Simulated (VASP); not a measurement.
Input of a VASP 6.6.1 run:

The input INCAR:

```
SYSTEM = N
ALGO = Normal
EDIFF = 1E-6
EDIFFG = -0.01
ENCUT = 520
GGA = PS
IBRION = 2
ISIF = 2
ISMEAR = -1
LASPH = .TRUE.
LCHARG = .FALSE.
LREAL = .FALSE.
LWAVE = .FALSE.
NELM = 60
NSW = 80
PREC = Accurate
SIGMA = 0.01
```

File KPOINTS:

```
k-points
0
G
  1 1 1
  0 0 0
```

The input POSCAR:

```
N
1.0
   12.0000000000      0.0000000000      0.0000000000
    0.0000000000     12.3000000000      0.0000000000
    0.0000000000      0.0000000000     12.6000000000
N
2
Direct
    0.5000000000      0.5000000000      0.4563492063
    0.5000000000      0.5000000000      0.5436507937
```

Potentials or basis: VASP PAW PBE potentials, release 64 (N).

The run is started by

```console
$ cat potpaw_PBE.64/N/POTCAR > POTCAR
$ mpirun -np 1 vasp_gam > vasp.out
```

**Question.** Predict the gap between the frontier levels.

**Answer.** 8.05 eV.

**Question.** Estimate the energy gained by relaxing.

**Answer.** 5.3 meV/atom.

Forces in eV/Å, atoms in the order of the input:
```
N    0.000  0.000  0.006
N    0.000  0.000 -0.006
```

Caveat: the standard files for N, O and F lose accuracy on very short bonds; the PAW data sets were made with another functional, which shifts forces and pressure a little.

Cost: the PBEsol relaxation behind this (2 atoms in its input) took 8.5 min of wall time on one MPI rank of Intel Xeon 8259CL. The host was shared, so the time is rough.
